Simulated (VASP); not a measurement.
Runs of VASP 6.6.1 on Y3NbO2. The structure is that of space group P6/mmm (No. 191), or close to it. The cells are those of the table. The cell was generated, and may not be a known phase.

| spin | cell | k mesh | gap on the mesh (eV) | pressure (GPa) | moment (μB) |
| --- | --- | --- | --- | --- | --- |
| collinear | a = 6.543, b = 6.543, c = 2.956 Å, angles 90.0, 90.0, 120.0°, 6 atoms | 3 × 3 × 6 | none | -0.2 | (b) |
| collinear | a = 6.580, b = 6.580, c = 2.942 Å, angles 90.0, 90.0, 120.0°, 6 atoms | 6 × 6 × 4 | none | -0.1 | (a) |
| collinear | a = 5.580, b = 5.580, c = 3.778 Å, angles 90.0, 90.0, 120.0°, 6 atoms | 6 × 6 × 4 | none | 8.6 | 2.85 |
| off | a = 6.552, b = 6.552, c = 2.947 Å, angles 90.0, 90.0, 120.0°, 6 atoms | 6 × 6 × 12 | none | -0.1 | - |

Alike in all rows: task single point; level PBE; potentials or basis VASP PAW PBE potentials, release 64 (Y_sv, Nb_sv, O); cutoff (eV) 520; smearing gaussian 0.1 eV.

Estimate the missing entries.

(a) 1.93; (b) 0.19.

Caveats: some runs use coarse meshes.

A k mesh can miss the band edges, and the runs leave out spin-orbit coupling on Nb, Y.

A gap of «none» marks levels without a gap at the run's occupations.

Timing: 4 timed runs behind this (PBE single point; inputs of 6 atoms) needed 2.4 to 3.2 min of wall time each, on one MPI rank of Intel Xeon 6975P-C (Granite Rapids). Launch command: `mpirun -np 1 vasp_std > vasp.out`. The hosts were shared with other jobs.
